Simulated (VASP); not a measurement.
Wanted: the native input for a VASP 6.6.1 run.

```yaml
Task: single point
Functional: PBEsol
Potentials_or_basis: VASP PAW PBE potentials, release 64 (Fe, O, P, K_sv)
Cutoff: 520 eV
k_mesh: 6 × 6 × 3
Occupations: methfessel-paxton, width 0.2839 eV
Spin: no spin polarisation
Dipole_correction: no
Further_INCAR_settings: ALGO = Fast; EDIFF = 1e-06; NBANDS = 50
```

The structure of KFeP2O8 lies in POSCAR:

```
KFeP2O8
1.0
    4.2380262500      2.5523813500      0.0000000000
    4.2380262500     -2.5523813500      0.0000000000
    0.4831470800      0.0000000000     -8.6147784200
Fe O P K
1 8 2 1
Direct
    0.0000000000      0.0000000000      0.5000000000
    0.7888000000      0.7888000000      0.5811000000
    0.2112000000      0.2112000000      0.4189000000
    0.6787000000      0.6787000000      0.8510000000
    0.3213000000      0.3213000000      0.1490000000
    0.3119000000      0.7859000000      0.6478000000
    0.2141000000      0.6881000000      0.3522000000
    0.6881000000      0.2141000000      0.3522000000
    0.7859000000      0.3119000000      0.6478000000
    0.6436000000      0.6436000000      0.6925000000
    0.3564000000      0.3564000000      0.3075000000
    0.0000000000      0.0000000000      0.0000000000
```

One way to write it, as run:

INCAR

```
SYSTEM = KFeP2O8
  PREC = Accurate
  ENCUT = 520
  EDIFF = 1E-6
  ISMEAR = 1
  SIGMA = 0.2839
  LREAL = .FALSE.
  LASPH = .TRUE.
  NELM = 100
  ALGO = Fast
  ISIF = 2
  LWAVE = .FALSE.
  LCHARG = .TRUE.
  GGA = PS
  LELF = .TRUE.
  LVHAR = .TRUE.
  NBANDS = 50
```

KPOINTS

```
regular mesh
0
G
  6 6 3
  0 0 0
```

Potentials or basis: VASP PAW PBE potentials, release 64 (Fe, O, P, K_sv).

The run is started by

```sh
$ cat potpaw_PBE.64/Fe/POTCAR potpaw_PBE.64/O/POTCAR potpaw_PBE.64/P/POTCAR potpaw_PBE.64/K_sv/POTCAR > POTCAR
$ mpirun -np 1 vasp_std > vasp.out
```

It gave:

```json
{
  "Pressure": "3.6 GPa",
  "Largest force": "5.707 eV/Å",
  "Band gap on the k mesh": "zero (an odd number of electrons rules out a gap without spin polarisation)"
}
```

Caveat: the cell stands under pressure; the PAW data sets were made with another functional, which shifts forces and pressure a little; an odd number of electrons without spin polarisation forces a metal; a magnetic or distorted state may lie lower; the run has no spin polarisation; semilocal functionals often make such compounds metallic where correlation or magnetic order opens a gap, which also shifts bond lengths.

It took 11 min on 1 thread of Intel(R) Xeon(R) Platinum 8488C (Sapphire Rapids), with other jobs on the host, peak memory 0.49 GiB.
